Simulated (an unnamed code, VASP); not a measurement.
## One calculation of BP, two programs

```xyz
2
Lattice="0.0000 2.2454 2.2454 2.2454 0.0000 2.2454 2.2454 2.2454 0.0000" Properties=species:S:1:pos:R:3 pbc="T T T"
B     0.0000    0.0000    0.0000
P     1.1227    1.1227    1.1227
```

Alike in both runs: functional LDA; k mesh 10 × 10 × 10; occupations gaussian, width 0.02 eV; no spin polarisation.

The unnamed code relaxed the structure, and its values are those at the end. VASP's run is a single point on that final structure, the one shown.

```csv
,VASP,unnamed code
version,VASP 6.6.1,unnamed code
potentials or method,"VASP PAW LDA potentials, release 64 (B, P), cutoff 500 eV","scalar-relativistic, plane waves, PAW"
valence electrons in the cell,8,8
```

The unnamed code gave:

| Property | Result |
| --- | --- |
| gap on the k mesh at the Fermi level (eV) | 1.15 |
| least direct gap on the mesh (eV) | 3.43 |
| pressure (GPa) | 0.0 |

Task: What did VASP give for the same quantities?

Result: gap on the k mesh at the Fermi level (eV): 1.15; least direct gap on the mesh (eV): 3.43; pressure (GPa): -0.1.

LDA's correlation is that of Perdew and Zunger in VASP and of Perdew and Wang (1992) in the unnamed code.

How long it took:

- unnamed code: 2.8 s of wall time on 4 threads of an Intel Xeon Platinum 8488C (Sapphire Rapids), started by `dft run input.yaml --threads 4 --pin off --max-ram 10240MiB --backend cpu --events-out ev --progress --plain --runs-dir out`.

Each run was timed once on a host shared with other jobs, which can slow it. The unnamed code's time covers its whole relaxation, of 5 steps. The unnamed code was a development build.
